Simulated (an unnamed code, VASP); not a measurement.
# InGaPb3: VASP beside the unnamed code

INCAR

```
PREC     = Accurate       # precision mode
ENCUT    = 600            # plane-wave cutoff, eV
EDIFF    = 1E-6           # SCF threshold, eV
ISMEAR   = 0              # smearing method
SIGMA    = 0.1            # smearing width, eV
LREAL    = F              # projectors in reciprocal space
LASPH    = T              # aspherical terms in the spheres
NELM     = 80             # most SCF steps
ALGO     = Fast           # electronic algorithm
ISIF     = 3              # what is computed and relaxed
LWAVE    = F              # write WAVECAR
LCHARG   = F              # write CHGCAR
GGA      = PE             # functional
IBRION   = 2              # ionic algorithm
NSW      = 100            # ionic steps
EDIFFG   = -0.01          # ionic threshold
```

Contents of KPOINTS:

```
regular mesh
0
Gamma
  6 6 6
```

The input POSCAR:

```
InGaPb3
1.0
    5.8497809331      0.0000000000      0.0000000000
    0.0000000000      5.8497809331      0.0000000000
    0.0000000000      0.0000000000      5.8497809331
In Ga Pb
1 1 3
Direct
    0.5000000000      0.5000000000      0.5000000000
    0.0000000000      0.0000000000      0.0000000000
    0.0000000000      0.5000000000      0.5000000000
    0.5000000000      0.0000000000      0.5000000000
    0.5000000000      0.5000000000      0.0000000000
```

Input for the unnamed code:

```yaml
crystal:
  lattice:
    - [5.8497809331, 0.0, 0.0]
    - [0.0, 5.8497809331, 0.0]
    - [0.0, 0.0, 5.8497809331]
  atoms:
    - { symbol: In, position: [0.5, 0.5, 0.5] }
    - { symbol: Ga, position: [0.0, 0.0, 0.0] }
    - { symbol: Pb, position: [0.0, 0.5, 0.5] }
    - { symbol: Pb, position: [0.5, 0.0, 0.5] }
    - { symbol: Pb, position: [0.5, 0.5, 0.0] }
basis:
  ecutwfc: 420
kpoints:
  mp_grid: { grid: [6, 6, 6] }
hamiltonian:
  xc: pbe
scf:
  occupations: { method: gaussian, width: 0.1 }
output:
  forces: true
  stress: true
  eigenvalues: true
relax:
  adjacent_minimum: "off"
  f_tol: 0.01
  max_steps: 80
  cell: { stress_tol: 0.05 }
```

Change from the starting cell: species swapped into the CdNi3N type (Pm-3m, No. 221).

Alike in both runs: task relaxation of cell and atoms; functional PBE; k mesh 6 × 6 × 6; occupations gaussian, width 0.1 eV; no spin polarisation.

|  | VASP | unnamed code |
| --- | --- | --- |
| version | VASP 6.6.1 | unnamed code |
| potentials or method | VASP PAW PBE potentials, release 64 (In_d, Ga_d, Pb_d) | scalar-relativistic, plane waves, PAW |
| plane-wave cutoff (eV) | 600 | 420 |
| valence electrons in the cell | 68 | 68 |

The unnamed code gave:

* gap on the k mesh at the Fermi level, each at its own relaxed structure (eV): none
* relaxed volume (Å³/atom): 39.36
* relaxed length of the cell vector where the two differ most in proportion (Å): 5.817

Question: Estimate VASP's values.

Answer: gap on the k mesh at the Fermi level, each at its own relaxed structure (eV): none; relaxed volume (Å³/atom): 39.30; relaxed length of the cell vector where the two differ most in proportion (Å): 5.814.

A gap of «none» marks a metal or a gap that the smearing closes.

Neither program's run includes spin-orbit coupling.

Time and hardware:

|  | VASP | unnamed code |
| --- | --- | --- |
| wall time | not given | 47 s |
| run on | 1 core | 1 thread |
| processor | AMD EPYC 7R43 (Zen 3) | Intel Xeon Platinum 8375C (Ice Lake) |
| launch command | `mpirun -np 1 vasp_std > vasp.out` | `dft run input.yaml --threads 1 --pin off --max-ram 2560MiB --backend cpu --events-out ev --progress --plain --runs-dir out` |

Each run was timed once on a shared host, so it is rough. The unnamed code's time covers its whole relaxation, of 4 steps. The unnamed code was a development build. These times show the scale of the cost.
